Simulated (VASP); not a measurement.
The system is TmI4.

```
CELL_PARAMETERS angstrom
4.81990 0.00000 0.00000
-2.40995 4.17416 0.00000
0.00000 0.00000 10.65718
ATOMIC_POSITIONS crystal
Tm 0.00000 0.00000 0.09536
I 0.33333 0.66667 0.31026
I 0.66667 0.33333 0.31026
I 0.33333 0.66667 0.79824
I 0.66667 0.33333 0.79824
```

The cell was generated, and may not be a known phase.

| Property | Result |
| --- | --- |
| Program | VASP 6.6.1 |
| Task | relaxation of cell and atoms |
| Functional | PBE |
| Potentials or basis | VASP PAW PBE potentials, release 64 (Tm_3, I), 4f in core |
| Cutoff | 500 eV |
| k mesh | 4 × 4 × 2 |
| Occupations | gaussian, width 0.2 eV |
| Spin | no spin polarisation |

At the start: pressure 9.9 GPa; volume 42.88 Å³/atom.

**Question.** How do energy, volume and symmetry change on relaxing?

**Answer.** Over 25 steps the energy falls by 1162.9 meV/atom and the volume is 46.67 Å³/atom (+8.8 %); space group P6mm (No. 183, to 0.1 Å) before and after.

Step by step:
| step | energy change (eV) | largest force (eV/Å) | pressure (GPa) | volume (Å³) |
| --- | --- | --- | --- | --- |
| 1 | 0.0000 | 0.3306 | 9.85 | 214.41 |
| 2 | -3.2504 | 0.9814 | -2.12 | 302.36 |
| 3 | -3.2665 | 0.9776 | -1.56 | 290.72 |
| 4 | -3.2697 | 0.9799 | -1.70 | 293.27 |
| 5 | -4.0549 | 1.1582 | -2.33 | 276.47 |
| 6 | -5.1182 | 0.8115 | -2.81 | 246.70 |
| 7 | -2.7468 | 4.9541 | 10.53 | 179.53 |
| 8 | -5.0120 | 0.8607 | -2.83 | 241.89 |
| 9 | -5.0153 | 0.2298 | -1.03 | 211.81 |
| 10 | -5.0951 | 0.4634 | -2.15 | 224.83 |
| 11 | -5.1997 | 0.1967 | 2.85 | 188.46 |
| 12 | -5.3118 | 0.1377 | 0.30 | 202.27 |
| 13 | -5.5125 | 0.3478 | 0.72 | 202.63 |
| 14 | -5.5526 | 0.4548 | 1.31 | 202.50 |
| 15 | -5.6388 | 0.5427 | 0.04 | 216.89 |
| 16 | -5.6442 | 0.5614 | -0.22 | 220.88 |
| 17 | -5.7255 | 0.3996 | -0.42 | 223.02 |
| 18 | -5.7361 | 0.3138 | -0.49 | 224.15 |
| 19 | -5.7696 | 0.1288 | 0.69 | 218.71 |
| 20 | -5.7710 | 0.1460 | 0.49 | 219.57 |
| 21 | -5.7958 | 0.1301 | 0.37 | 224.25 |
| 22 | -5.8019 | 0.1173 | 0.30 | 228.80 |
| 23 | -5.8055 | 0.1086 | -0.51 | 238.59 |
| 24 | -5.8102 | 0.1121 | -0.18 | 234.32 |
| 25 | -5.8147 | 0.0523 | -0.05 | 233.35 |

Final structure:
```
Tm I
1.0
     5.62338    0.00000    0.00000
    -2.81169    4.86999    0.00000
     0.00000    0.00000    8.52097
Tm I
1 4
Direct
  0.00000 0.00000 0.14691
  0.33333 0.66667 0.26064
  0.66667 0.33333 0.26064
  0.33333 0.66667 0.82209
  0.66667 0.33333 0.82209
```

Caveat: the k points lie up to 0.37 Å⁻¹ apart in the final cell, too coarse for converged energies and pressures of a metal; a cell axis changed by over 15 % at a fixed basis, so the end point is rough; this functional lacks dispersion, which binds layers or chains, so the pressure and a relaxed spacing across them are unreliable; an odd number of electrons without spin polarisation forces a metal; a magnetic or distorted state may lie lower; the run has no spin polarisation; the relaxation stopped at a loose force limit of 0.08 eV/Å, so its end isn't a converged minimum.

Timing: the PBE cell relaxation behind this (5 atoms in its input) took 13 min on one MPI rank of Intel Xeon Platinum 8488C (Sapphire Rapids). Launch command: `mpirun -np 1 vasp_std > vasp.out`. The host was shared with other jobs.
